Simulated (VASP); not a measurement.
# Ga3AsP2 (Imm2) in VASP: single point with PBE0

Aim: the single point of Ga3AsP2 with PBE0.

Everything below comes from runs of VASP 6.6.1. Logs are shortened: lines on timing, memory, paths and dates and some standing lists are left out, and cuts for length are marked.

### 1 The cell of the first run

Symmetry: Imm2, No. 44, orthorhombic system. Conventional cell: a = 3.904 Å, b = 11.712 Å, c = 5.522 Å, α = 90.00°, β = 90.00°, γ = 90.00°. Within 3.1 Å of P (site symmetry m) lie 4 Ga at 2.36 to 2.37 Å. Within 3.1 Å of Ga (site symmetry m) lie 3 P at 2.36 to 2.37 Å and 1 As at 2.45 Å. Ga (site symmetry mm2) has 2 P at 2.36 Å and 2 As at 2.43 Å within 3.1 Å. Within 3.2 Å of As (site symmetry mm2) lie 4 Ga at 2.43 to 2.45 Å.

### 2 Single point, PBE0

Contents of POSCAR:

```
Ga3AsP2
1.0
   -1.9520172774      5.8562302377      2.7607697344
    1.9520172774     -5.8562302377      2.7607697344
    1.9520172774      5.8562302377     -2.7607697344
P Ga As
2 3 1
Direct
    0.3329121561      0.0003232281      0.3325889280
    0.6677343002      0.0003232281      0.6674110720
    0.5733769434      0.7443968036      0.8289801398
    0.9154166638      0.7443968036      0.1710198602
    0.2613419861      0.7613419861      0.5000000000
   -0.0007820496     -0.0007820496      0.0000000000
```

Contents of INCAR.step1:

```
SYSTEM = Ga3AsP2
PREC     = Accurate       ! precision mode
ENCUT    = 520            ! plane-wave cutoff, eV
EDIFF    = 1E-5           ! SCF threshold, eV
ISMEAR   = 0              ! smearing method
SIGMA    = 0.01           ! smearing width, eV
LREAL    = .FALSE.        ! projectors in reciprocal space
LASPH    = .TRUE.         ! aspherical terms in the spheres
NELM     = 80             ! most SCF steps
ALGO     = Normal         ! electronic algorithm
ISIF     = 2              ! what is computed and relaxed
LWAVE    = .TRUE.         ! write WAVECAR
GGA      = PE             ! functional
NBANDS   = 36             ! bands
KPAR     = 4
```

Contents of INCAR.step2:

```
SYSTEM = Ga3AsP2
PREC     = Accurate       ! precision mode
ENCUT    = 520            ! plane-wave cutoff, eV
EDIFF    = 1E-7           ! SCF threshold, eV
ISMEAR   = 0              ! smearing method
SIGMA    = 0.01           ! smearing width, eV
LREAL    = .FALSE.        ! projectors in reciprocal space
LASPH    = .TRUE.         ! aspherical terms in the spheres
NELM     = 80             ! most SCF steps
ALGO     = Normal         ! electronic algorithm
ISIF     = 2              ! what is computed and relaxed
LWAVE    = .FALSE.        ! write WAVECAR
LCHARG   = .TRUE.         ! write CHGCAR
GGA      = PE             ! functional
LHFCALC  = .TRUE.         ! exact exchange
AEXX     = 0.25           ! exact-exchange fraction
PRECFOCK = Fast         
LVHAR    = .TRUE.       
ISTART   = 1            
NBANDS   = 36             ! bands
KPAR     = 4
```

Contents of KPOINTS:

```
regular mesh
0
G
  4 4 4
  0 0 0
```

Potentials or basis: VASP PAW PBE potentials, release 64 (P, Ga_d, As).

On the command line:

```console
$ cat potpaw_PBE.64/P/POTCAR potpaw_PBE.64/Ga_d/POTCAR potpaw_PBE.64/As/POTCAR > POTCAR
$ cp INCAR.step1 INCAR
$ mpirun -np 4 vasp_std > vasp.out
$ cp INCAR.step2 INCAR
$ mpirun -np 4 vasp_std > vasp.out
```

OUTCAR:

```text
SYSTEM = Ga3AsP2
   PREC = Accurate
   ENCUT = 520
   EDIFF = 1E-7
   ISMEAR = 0
   LREAL = .FALSE.
   LASPH = .TRUE.
   NELM = 80
   ISIF = 2
   GGA = PE
   LHFCALC = .TRUE.
   AEXX = 0.25
   PRECFOCK = Fast
   ISTART = 1

 ion  position               nearest neighbor table
   1  0.333  0.000  0.333-   4 2.36   5 2.36   3 2.37   3 2.37
   2  0.668  0.000  0.667-   3 2.36   5 2.36   4 2.37   4 2.37
   3  0.573  0.744  0.829-   2 2.36   1 2.37   1 2.37   6 2.45
   4  0.915  0.744  0.171-   1 2.36   2 2.37   2 2.37   6 2.45
   5  0.261  0.761  0.500-   1 2.36   2 2.36   6 2.43   6 2.43
   6  0.999  0.999  0.000-   5 2.43   5 2.43   3 2.45   4 2.45

  LATTYP: Found a body centered orthorhombic cell.
 ALAT       =     3.9040345548
 B/A-ratio  =     1.4143162391
 C/A-ratio  =     3.0000913955

  Lattice vectors:

 A1 = (  -1.9520172774,   5.8562302377,  -2.7607697344)
 A2 = (   1.9520172774,   5.8562302377,   2.7607697344)
 A3 = (   1.9520172774,  -5.8562302377,  -2.7607697344)

Analysis of symmetry for initial positions (statically):
=====================================================================
 Subroutine PRICEL returns:
 Original cell was already a primitive cell.

 Routine SETGRP: Setting up the symmetry group for a
 body centered orthorhombic supercell.

 Subroutine GETGRP returns: Found  4 space group operations
 (whereof  4 operations were pure point group operations)
 out of a pool of  8 trial point group operations.

The static configuration has the point symmetry C_2v.

Analysis of symmetry for dynamics (positions and initial velocities):
=====================================================================
 Subroutine PRICEL returns:
 Original cell was already a primitive cell.

 Routine SETGRP: Setting up the symmetry group for a
 body centered orthorhombic supercell.

 Subroutine GETGRP returns: Found  4 space group operations
 (whereof  4 operations were pure point group operations)
 out of a pool of  8 trial point group operations.

The dynamic configuration has the point symmetry C_2v.

 Subroutine INISYM returns: Found  4 space group operations
 (whereof  4 operations are pure point group operations),
 and found     1 'primitive' translations

----------------------------------------------------------------------------------------

                                     Primitive cell

  volume of cell :     126.2385

  direct lattice vectors                    reciprocal lattice vectors
    -1.952017277  5.856230238  2.760769734     0.000000000  0.085379157  0.181108911
     1.952017277 -5.856230238  2.760769734     0.256145274  0.000000000  0.181108911
     1.952017277  5.856230238 -2.760769734     0.256145274  0.085379157  0.000000000

  length of vectors
     6.762222532  6.762222532  6.762222532     0.200224969  0.313705019  0.270000003

  position of ions in fractional coordinates (direct lattice)
     0.332912156  0.000323228  0.332588928
     0.667734300  0.000323228  0.667411072
     0.573376943  0.744396804  0.828980140
     0.915416664  0.744396804  0.171019860
     0.261341986  0.761341986  0.500000000
     0.999217950  0.999217950  0.000000000

  ion indices of the primitive-cell ions
   primitive index   ion index
                 1           1
                 2           2
                 3           3
                 4           4
                 5           5
                 6           6

----------------------------------------------------------------------------------------

 KPOINTS: regular mesh

Automatic generation of k-mesh.
 Grid dimensions read from file:
 generate k-points for:    4    4    4

 Generating k-lattice:

  Cartesian coordinates                     Fractional coordinates (reciprocal lattice)
     0.000000000  0.021344789  0.045277228     0.250000000 -0.000000000  0.000000000
     0.064036318  0.000000000  0.045277228     0.000000000  0.250000000  0.000000000
     0.064036318  0.021344789  0.000000000     0.000000000 -0.000000000  0.250000000

  Length of vectors
     0.050056242  0.078426255  0.067500001

  Shift w.r.t. Gamma in fractional coordinates (k-lattice)
     0.000000000  0.000000000  0.000000000

 Subroutine IBZKPT returns following result:
 ===========================================

 Found     18 irreducible k-points:

 Following reciprocal coordinates:
            Coordinates               Weight
  0.000000  0.000000  0.000000      1.000000
  0.250000 -0.000000  0.000000      4.000000
  0.500000 -0.000000  0.000000      2.000000
  0.000000  0.250000  0.000000      4.000000
  0.250000  0.250000  0.000000      8.000000
  0.500000  0.250000  0.000000      8.000000
[... 10 lines left out ...]
 -0.250000 -0.250000  0.250000      2.000000
  0.500000  0.500000  0.500000      1.000000
   k-points           NKPTS =     18   k-points in BZ     NKDIM =     64   number of bands    NBANDS=     36
   number of dos      NEDOS =    301   number of ions     NIONS =      6
   total plane-waves  NPLWV = 125000
   dimension x,y,z NGX =    50 NGY =   50 NGZ =   50
   dimension x,y,z NGXF=   100 NGYF=  100 NGZF=  100
   ions per type =               2   3   1
   NGX,Y,Z   is equivalent  to a cutoff of  12.29, 12.29, 12.29 a.u.
   NGXF,Y,Z  is equivalent  to a cutoff of  24.58, 24.58, 24.58 a.u.
 SYSTEM =  Ga3AsP2
   PREC   = accura    normal or accurate (medium, high low for compatibility)
   ISTART =      1    job   : 0-new  1-cont  2-samecut
   ICHARG =      0    charge: 1-file 2-atom 10-const
   ISPIN  =      1    spin polarized calculation?
   LNONCOLLINEAR =      F non collinear calculations
   LSORBIT =      F    spin-orbit coupling
   LASPH  =      T    aspherical Exc in radial PAW
   ENCUT  =  520.0 eV  38.22 Ry    6.18 a.u.  12.57 12.57 12.57*2*pi/ulx,y,z
   NELM   =     80;   NELMIN=  2; NELMDL=  0     # of ELM steps
   EDIFF  = 0.1E-06   stopping-criterion for ELM
   LREAL  =      F    real-space projection
   EDIFFG = 0.1E-05   stopping-criterion for IOM
   NSW    =      0    number of steps for IOM
   IBRION =     -1    ionic relax: 0-MD 1-quasi-New 2-CG
   NFREE  =      0    steps in history (QN), initial steepest desc. (CG)
   ISIF   =      2    stress and relaxation
   ISYM   =      3    0-nonsym 1-usesym 2-fastsym
   POTIM  = 0.5000    time-step for ionic-motion
   TEBEG  =    0.0;   TEEND  =   0.0 temperature during run
   PSTRESS=    0.0 pullay stress
   NELECT =      54.0000    total number of electrons
   NUPDOWN=      -1.0000    fix difference up-down
   EMIN   =  10.00;   EMAX   =-10.00  energy-range for DOS
   EFERMI =   0.00;   METHOD = LEGACY
   ISMEAR =     0;   SIGMA  =   0.01  broadening in eV -4-tet -1-fermi 0-gaus
   EFERMI_NEDOS =   21; number of points for ismear=-14 and -15
   IALGO  =     38    algorithm
   IMIX   =      1    mixing-type and parameters
     AMIX     =   0.40;   BMIX     =  1.00
     AMIX_MAG =   1.60;   BMIX_MAG =  1.00
  volume/ion in A,a.u.               =      21.04       141.98
  Fermi-wavevector in a.u.,A,eV,Ry     =   1.233508  2.330993 20.701847  1.521543
  Thomas-Fermi vector in A             =   2.368236
   LORBIT       =      0    0 simple, 1 ext, 2 COOP (PROOUT), +10 PAW based schemes
   GGA     = PE    functional components
   LHFCALC =     T    Hartree Fock is set to
   PRECFOCK=fast      Normal, Fast or Accurate (Low or Medium for compatibility)
   ENCUT4O =  -1.0   cutoff for four orbital integrals eV
   NKREDX  =     1    reduce k-point grid by
   NKREDY  =     1    reduce k-point grid by
   NKREDZ  =     1    reduce k-point grid by
   AEXX    =    0.2500 exact exchange contribution
   HFSCREEN=    0.0000 screening length (either q_TF or 0.3 A-1)
   HFSCREENC=   0.0000 screening length for correlation (either q_TF or 0.3 A-1)
   ENCUTFOCK=  -1.0 apply spherical cutoff to Coloumb kernel
   IVDW    =     0    specifies the selected vdW correction
   LEPSILON=     F    determine dielectric tensor
   LRPA    =     F    only Hartree local field effects (RPA)
 non-spin polarized calculation
 Gauss-broadening in eV      SIGMA  =   0.01
  energy-cutoff  :      520.00
  volume of cell :      126.24
 maximum number of plane-waves:      3434
  NGX = 28; NGY = 28; NGZ = 28

 number of electron      53.9999998 magnetization

 Free energy of the ion-electron system (eV)
  ---------------------------------------------------
  ext. energy  EPLUGINS =         0.00000000
  ---------------------------------------------------
  free energy    TOTEN  =       -34.04624728 eV

  energy without entropy =      -34.04624728  energy(sigma->0) =      -34.04624728

 E-fermi :   3.7122     XC(G=0):  -7.7020

 val. band max:        3.6299105559   @ k =   0.0000   0.0000   0.0000
 cond. band min:       6.4778141286   @ k =   0.5000   0.5000   0.0000
 fundamental gap:      2.8479035727
 Fermi energy:         3.7122181549

 k-point     1 :       0.0000    0.0000    0.0000
  band No.  band energies     occupation
      1     -13.7026      2.00000
      2     -13.6945      2.00000
      3     -13.6369      2.00000
      4     -13.6356      2.00000
      5     -13.6273      2.00000
      6     -13.6000      2.00000
[... 28 lines left out ...]
     35      11.4160      0.00000
     36      12.7015      0.00000

 k-point     2 :       0.2500   -0.0000    0.0000
  band No.  band energies     occupation
      1     -13.6999      2.00000
      2     -13.6908      2.00000
      3     -13.6434      2.00000
      4     -13.6296      2.00000
      5     -13.6289      2.00000
      6     -13.6070      2.00000
[... 28 lines left out ...]
     35      10.2020      0.00000
     36      10.8817      0.00000

 k-point     3 :       0.5000   -0.0000    0.0000
  band No.  band energies     occupation
      1     -13.6931      2.00000
      2     -13.6851      2.00000
      3     -13.6633      2.00000
      4     -13.6228      2.00000
      5     -13.6189      2.00000
      6     -13.6179      2.00000
[... 28 lines left out ...]
     35      10.7917      0.00000
     36      11.0458      0.00000
[... 508 lines left out ...]
 k-point    17 :      -0.2500   -0.2500    0.2500
  band No.  band energies     occupation
      1     -13.6931      2.00000
      2     -13.6840      2.00000
      3     -13.6655      2.00000
      4     -13.6219      2.00000
      5     -13.6188      2.00000
      6     -13.6180      2.00000
[... 28 lines left out ...]
     35      10.3903      0.00000
     36      12.0636      0.00000

 k-point    18 :       0.5000    0.5000    0.5000
  band No.  band energies     occupation
      1     -13.7178      2.00000
      2     -13.6722      2.00000
      3     -13.6606      2.00000
      4     -13.6309      2.00000
      5     -13.6186      2.00000
      6     -13.6070      2.00000
[... 28 lines left out ...]
     35      10.0451      0.00000
     36      11.0255      0.00000

------------------------ aborting loop because EDIFF is reached ----------------------------------------

  FORCE on cell =-STRESS in cart. coord.  units (eV):
  Direction    XX          YY          ZZ          XY          YZ          ZX
  --------------------------------------------------------------------------------------
  -------------------------------------------------------------------------------------
  Total        0.5902447      0.0645420     -0.0238287      0.0000000      0.0000000      0.0000000
  in kB        7.4911880      0.8191454     -0.3024258      0.0000000      0.0000000      0.0000000
  external PRESSURE =       2.6693025 kB  Pullay stress =       0.0000000 kB

 VOLUME and BASIS-vectors are now :
 -----------------------------------------------------------------------------
  energy-cutoff  :      520.00
  volume of cell :      126.24
      direct lattice vectors                 reciprocal lattice vectors
    -1.952017277  5.856230238  2.760769734     0.000000000  0.085379157  0.181108911
     1.952017277 -5.856230238  2.760769734     0.256145274  0.000000000  0.181108911
     1.952017277  5.856230238 -2.760769734     0.256145274  0.085379157  0.000000000

 POSITION                                       TOTAL-FORCE (eV/Angst)
 -----------------------------------------------------------------------------------
      0.00000      3.89543      0.00178         0.000000     -0.003378     -0.002183
     -0.00000      7.81703      0.00178         0.000000      0.003378     -0.002183
      1.95202      3.85317      1.34945        -0.000000     -0.001274      0.001222
     -0.00000      2.00306      4.11022        -0.000000      0.001274      0.001222
      1.95202      0.00000      1.44301         0.000000     -0.000000      0.002788
      0.00000      0.00000      5.51722        -0.000000     -0.000000     -0.000866
 -----------------------------------------------------------------------------------
    total drift:                               -0.000007     -0.000008      0.000419

  FREE ENERGIE OF THE ION-ELECTRON SYSTEM (eV)
  ---------------------------------------------------
  free  energy   TOTEN  =       -34.0462472850 eV

  energy  without entropy=      -34.0462472850  energy(sigma->0) =      -34.04624728
```

Run time: 41 min. Hardware: 4 MPI ranks of AMD EPYC 9R45 (Zen 5), shared host; peak memory 0.42 GiB.

What came out:

| Quantity | Value |
| --- | --- |
| Free energy | -34.0462 eV |
| Pressure | 0.3 GPa |
| Largest force | 0.004 eV/Å |
| Band gap on the k mesh | 2.85 eV (least direct gap 2.93 eV) |

Forces on the atoms (eV/Å):
```
P    0.000 -0.003 -0.002
P    0.000  0.003 -0.002
Ga   0.000 -0.001  0.001
Ga   0.000  0.001  0.001
Ga   0.000  0.000  0.003
As   0.000  0.000 -0.001
```

Stress tensor (GPa, compression positive):
```
 0.75  0.00  0.00
 0.00  0.08  0.00
 0.00  0.00 -0.03
```

Caveat: the k points lie up to 0.42 Å⁻¹ apart; the PAW data sets were made with another functional, which shifts forces and pressure a little. A k mesh can miss the band edges.
